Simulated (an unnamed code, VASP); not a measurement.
# One calculation of Si2MoN4, two programs

```
CELL_PARAMETERS angstrom
2.89399 0.00000 0.00000
-1.44699 2.50627 0.00000
0.00000 0.00000 37.80000
ATOMIC_POSITIONS crystal
N 0.33333 0.66667 0.18535
N 0.66667 0.33333 0.24489
N 0.66667 0.33333 0.31067
N 0.33333 0.66667 0.37021
Si 0.66667 0.33333 0.19886
Si 0.66667 0.33333 0.35670
Mo 0.00000 0.00000 0.27778
```

Alike in both runs: functional PBE; dispersion D3(BJ); k mesh 18 × 18 × 1; occupations gaussian, width 0.03 eV; no spin polarisation.

The unnamed code relaxed the structure, and its values are those at the end. VASP's run is a single point on that final structure, the one shown.

```csv
,VASP,unnamed code
version,VASP 6.6.1,unnamed code
potentials or method,"VASP PAW PBE potentials, release 64 (N, Si, Mo_sv)","scalar-relativistic, plane waves, PAW"
plane-wave cutoff (eV),520,420
valence electrons in the cell,42,42
```

|  | VASP | unnamed code | unnamed code less VASP |
| --- | --- | --- | --- |
| gap on the k mesh at the Fermi level (eV) | 1.78 | 1.78 | -0.004 |
| least direct gap on the mesh (eV) | 2.10 | 2.10 | -0.001 |
| rms of the force components (eV/Å) | 0.013 | 0.000 | -0.0132 |

The unnamed code's warnings: slab cell height set, structure snapped to symmetry.

Cost of the runs:

- unnamed code: 93 s of wall time on 2 threads of an AMD EPYC 7R13 (Zen 3), started by `dft run input.yaml --threads 2 --pin off --max-ram 22528MiB --backend cpu --events-out ev --progress --plain --runs-dir out`.

Each time is that of a single run on a host shared with other jobs, which can slow it. The unnamed code's time covers its whole relaxation, of 8 steps. The unnamed code was a development build. These times show the scale of the cost.
